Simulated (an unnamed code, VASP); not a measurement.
**One calculation of PtS2, two programs**

File INCAR:

```
  ALGO = Normal
  DIPOL = 0.5 0.5 0.396
  EDIFF = 1E-6
  ENCUT = 520
  GGA = PE
  IDIPOL = 3
  ISIF = 2
  ISMEAR = 0
  IVDW = 12
  LASPH = True
  LCHARG = False
  LDIPOL = True
  LREAL = False
  LWAVE = False
  NBANDS = 31
  NELM = 100
  PREC = Accurate
  SIGMA = 0.05
```

KPOINTS

```
k-points
0
Gamma
  9 9 1
```

The input POSCAR:

```
PtS2
1.0
    3.5415277692      0.0000000000      0.0000000000
   -1.7707638846      3.0670530163      0.0000000000
    0.0000000000      0.0000000000     22.4670602589
S Pt
4 2
Direct
    0.6666666667      0.3333333333      0.2002932270
    0.3333333333      0.6666666667      0.3108341745
    0.3333333333      1.0000000000      0.4817510615
    0.0000000000      1.3333333333      0.5922920091
    0.0000000000      0.0000000000      0.2555637007
   -0.3333333333      0.6666666667      0.5370215353
```

Input for the unnamed code:

```yaml
crystal:
  lattice:
    - [3.5415277692, 0.0, 0.0]
    - [-1.7707638846, 3.0670530163, 0.0]
    - [0.0, 0.0, 22.4670602589]
  atoms:
    - { symbol: S, position: [0.6666666667, 0.3333333333, 0.200293227] }
    - { symbol: Pt, position: [0.0, 0.0, 0.2555637007] }
    - { symbol: S, position: [0.3333333333, 0.6666666667, 0.3108341745] }
    - { symbol: S, position: [0.3333333333, 1.0, 0.4817510615] }
    - { symbol: Pt, position: [-0.3333333333, 0.6666666667, 0.5370215353] }
    - { symbol: S, position: [0.0, 1.3333333333, 0.5922920091] }
basis:
  ecutwfc: 420
kpoints:
  mp_grid: { grid: [9, 9, 1] }
hamiltonian:
  xc: pbe
  pseudopotentials: { kind: paw, paw: { folder: soft_1 } }
  dispersion: d3bj
scf:
  occupations: { method: gaussian, width: 0.05 }
output:
  forces: true
  eigenvalues: true
efield:
  axis: 3
  dipole_correction: true
  ramp_width: 0.04
```

Alike in both runs: task single point; functional PBE; dispersion D3(BJ); k mesh 9 × 9 × 1; occupations gaussian, width 0.05 eV; no spin polarisation.

|  | VASP | unnamed code |
| --- | --- | --- |
| version | VASP 6.6.1 | unnamed code |
| potentials or method | VASP PAW PBE potentials, release 64 (S, Pt) | scalar-relativistic, plane waves, PAW |
| plane-wave cutoff (eV) | 520 | 420 |
| valence electrons in the cell | 44 | 60 |

|  | VASP | unnamed code | unnamed code less VASP |
| --- | --- | --- | --- |
| gap on the k mesh at the Fermi level (eV) | 1.59 | 1.59 | -0.005 |
| least direct gap on the mesh (eV) | 1.68 | 1.67 | -0.006 |
| rms of the force components (eV/Å) | 0.023 | 0.025 | +0.0022 |

VASP's potentials hold 44 valence electrons a cell and the unnamed code's 60, so a difference there can come from the potentials and not from the codes.

Spin-orbit coupling is off throughout.

Cost of the runs:

- unnamed code: 51 s of wall time on 1 thread of an Arm Neoverse V1, started by `dft run input.yaml --threads 1 --pin off --max-ram 3072MiB --backend cpu --events-out ev --progress --plain --runs-dir out`.

Each run was timed once on a shared host, so it is rough. A run may also have computed things that aren't shown. The unnamed code was a development build. These times show the scale of the cost.
